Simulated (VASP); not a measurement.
## SiO2: single point with PBE

Crystal: SiO2.

```
CELL_PARAMETERS angstrom
-4.95458 4.95458 7.31134
4.95458 -4.95458 7.31134
4.95458 4.95458 -7.31134
ATOMIC_POSITIONS crystal
Si 0.00037 0.00494 0.99632
Si 0.37892 0.12398 0.24897
Si 0.99357 0.99906 0.49932
Si 0.37373 0.12527 0.74472
Si 0.00129 0.49877 0.00181
Si 0.37708 0.62913 0.24909
Si 0.99888 0.49793 0.50654
Si 0.36716 0.62923 0.74711
Si 0.49816 0.00650 0.00083
Si 0.87415 0.12410 0.24921
Si 0.49823 0.99853 0.50767
Si 0.87709 0.12111 0.75918
Si 0.50026 0.50333 0.00475
Si 0.87433 0.62443 0.24982
Si 0.50138 0.50019 0.49545
Si 0.86592 0.62497 0.75436
O 0.19500 0.11152 0.17322
O 0.48877 0.31695 0.42327
O 0.39143 0.05865 0.07516
O 0.43577 0.00885 0.32065
O 0.18719 0.11183 0.67636
O 0.48255 0.31092 0.91543
O 0.38712 0.05382 0.57100
O 0.44185 0.00541 0.82976
O 0.18516 0.60850 0.16950
O 0.48572 0.80940 0.42761
O 0.38172 0.55818 0.07284
O 0.42923 0.52162 0.31709
O 0.18689 0.60824 0.67592
O 0.48140 0.81219 0.92479
O 0.39638 0.55300 0.58263
O 0.44124 0.51220 0.82781
O 0.68680 0.10742 0.18152
O 0.97835 0.29826 0.42291
O 0.88853 0.06397 0.07580
O 0.93692 0.01542 0.33043
O 0.69056 0.10857 0.66875
O 0.98707 0.30921 0.91922
O 0.88399 0.06050 0.58098
O 0.93579 0.00838 0.82925
O 0.68302 0.61354 0.17881
O 0.98658 0.81156 0.42237
O 0.88602 0.55932 0.07502
O 0.93417 0.51238 0.32038
O 0.68460 0.60898 0.67115
O 0.98847 0.80888 0.92729
O 0.88791 0.56615 0.57674
O 0.93659 0.50827 0.82389
```

| Quantity | Value |
| --- | --- |
| Program | VASP 6.6.1 |
| Task | single point |
| Functional | PBE |
| Potentials or basis | VASP PAW PBE potentials, release 64 (Si, O) |
| Cutoff | 600 eV |
| k mesh | 3 × 3 × 3 |
| Occupations | gaussian, width 0.01 eV |
| Spin | no spin polarisation |

* Pressure: 5.4 GPa
* Largest force: 8.485 eV/Å
* Band gap on the k mesh: 5.50 eV

Forces in eV/Å, atoms in the order of the input:
```
Si   1.015  6.876 -4.867
Si   0.457  1.260  0.284
Si   0.533  0.854  0.113
Si   0.513  1.420 -2.610
Si  -0.194 -0.801 -0.480
Si   1.158 -3.371 -0.401
Si  -2.341 -1.608  0.397
Si  -1.867  4.535  0.590
Si  -1.629  4.584 -2.081
Si  -2.495 -1.118 -2.657
Si  -4.168 -0.192  4.362
Si  -0.161 -1.766  2.211
Si  -0.873 -1.671  0.022
Si   0.693 -1.198 -0.435
Si   0.609 -2.599 -0.419
Si  -2.293  2.688  2.928
O    0.439 -2.373 -1.374
O   -1.849  0.202 -0.657
O    1.905 -1.221 -0.990
O    0.749  1.676 -1.148
O   -0.328 -0.254 -0.290
O    0.148  0.726  0.035
O    2.410 -1.193 -1.714
O   -0.820 -5.617  4.491
O    0.719  0.745  0.788
O    1.711  0.411  1.369
O   -1.392 -0.687  1.451
O   -1.099  5.753 -4.110
O    0.462 -2.003 -1.457
O    0.790 -0.158  0.724
O    0.075 -1.171  0.522
O    0.731 -1.294  0.476
O   -0.071 -0.148  0.600
O    5.195  0.759  4.194
O   -0.305 -0.056  0.423
O   -0.727 -0.267  0.028
O    0.905 -1.001 -1.825
O    0.360  0.768 -0.442
O   -1.268  0.371  0.672
O   -2.103 -3.743  2.633
O    0.178  1.722  1.133
O    0.346  0.146  0.047
O   -0.521 -0.363  0.405
O   -0.020  3.059 -2.238
O    1.109 -1.157 -0.302
O    1.618 -0.663  1.012
O    1.518  0.003 -1.562
O    0.177 -0.866  0.151
```

Stress tensor (GPa, compression positive):
```
 5.44  0.62 -1.18
 0.62  5.81  1.00
-1.18  1.00  5.07
```

Levels at points of the mesh, in eV from the valence-band top:
| k point | band 125 | band 126 | band 127 | band 128 | band 129 | band 130 | band 131 | band 132 |
| --- | --- | --- | --- | --- | --- | --- | --- | --- |
| (0.00, 0.00, 0.00) | -0.33 | -0.27 | -0.08 | 0.00 | 5.50 | 7.51 | 7.63 | 7.77 |

It took 17 min on 4 MPI ranks on Intel(R) Xeon(R) 6975P-C (Granite Rapids), on a shared host, peak memory 1.8 GiB a rank.

Caveat: the cell stands under pressure; forces of over 1 eV/Å act on the atoms, so gaps and moduli don't describe the material at rest. A k mesh can miss the band edges.
